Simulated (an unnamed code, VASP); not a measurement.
Cr in VASP and in the unnamed code

```xyz
4
Lattice="2.6776 0.0000 0.0000 -1.3388 2.3189 0.0000 0.0000 0.0000 7.4669" Properties=species:S:1:pos:R:3 pbc="T T T"
Cr    0.0000    0.0000    0.0000
Cr    0.0000    1.5459    1.8667
Cr    0.0000    0.0000    3.7335
Cr    1.3388    0.7730    5.6002
```

Alike in both runs: functional PBE; dispersion D3(BJ); k mesh 18 × 18 × 6; occupations gaussian, width 0.1 eV; no spin polarisation.

The unnamed code relaxed the structure, and its values are those at the end. VASP's run is a single point on that final structure, the one shown.

|  | VASP | unnamed code |
| --- | --- | --- |
| version | VASP 6.6.1 | unnamed code |
| potentials or method | VASP PAW PBE potentials, release 64 (Cr_sv) | scalar-relativistic, plane waves, PAW |
| plane-wave cutoff (eV) | 700 | 420 |
| valence electrons in the cell | 56 | 56 |

The unnamed code gave:

| Property | Result |
| --- | --- |
| gap on the k mesh at the Fermi level (eV) | none |
| pressure (GPa) | 0.0 |

Task: Which values does VASP return?

Result: gap on the k mesh at the Fermi level (eV): none; pressure (GPa): -1.0.

A gap of «none» marks a metal or a gap that the smearing closes.

Cost of the runs:

|  | VASP | unnamed code |
| --- | --- | --- |
| wall time | not given | 75 s |
| run on | 1 core | 1 thread |
| processor | AMD EPYC 9R45 (Zen 5) | Arm Neoverse V2 |
| launch command | `mpirun -np 1 vasp_std > vasp.out` | `dft run input.yaml --threads 1 --pin off --max-ram 2560MiB --backend cpu --events-out ev --progress --plain --runs-dir out` |

Each run was timed once on a host shared with other jobs, which can slow it. The unnamed code's time covers its whole relaxation, of 6 steps. The unnamed code was a development build. These times show the scale of the cost.
